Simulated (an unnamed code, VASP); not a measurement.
**Mg2Si3N3: VASP beside the unnamed code**

```
Mg Si N
1.0
     3.30090    0.00000    0.00000
    -1.65045    2.85866    0.00000
     0.00000    0.00000   11.12549
Mg Si N
2 3 3
Direct
  0.66667 0.33333 0.88632
  0.33333 0.66667 0.11368
  0.33333 0.66667 0.64069
  0.66667 0.33333 0.35931
  0.00000 0.00000 0.50000
  0.33333 0.66667 0.78726
  0.66667 0.33333 0.21274
  0.00000 0.00000 0.00000
```

Alike in both runs: functional PBE; k mesh 6 × 6 × 2; occupations gaussian, width 0.2 eV; no spin polarisation.

The unnamed code relaxed the structure, and its values are those at the end. VASP's run is a single point on that final structure, the one shown.

|  | VASP | unnamed code |
| --- | --- | --- |
| version | VASP 6.6.1 | unnamed code |
| potentials or method | VASP PAW PBE potentials, release 64 (Mg_sv, Si, N) | scalar-relativistic, plane waves, PAW |
| plane-wave cutoff (eV) | 840 | 420 |
| valence electrons in the cell | 47 | 47 |

The unnamed code gave:

* gap on the k mesh at the Fermi level (eV): none
* pressure (GPa): 0.3
* rms of the force components (eV/Å): 0.017

Q: Estimate VASP's values.

A: gap on the k mesh at the Fermi level (eV): none; pressure (GPa): 0.2; rms of the force components (eV/Å): 0.035.

A gap of «none» marks a metal or a gap that the smearing closes.

The k mesh is coarse, so the values compare programs but aren't converged.

Cost of the runs:

- unnamed code: 15 s of wall time on 1 thread of an Intel Xeon Platinum 8375C (Ice Lake), started by `dft run input.yaml --threads 1 --pin off --max-ram 2560MiB --backend cpu --events-out ev --progress --plain --runs-dir out`.

Each run was timed once on a host shared with other jobs, which can slow it. The unnamed code's time covers its whole relaxation, of 6 steps. The unnamed code was a development build.
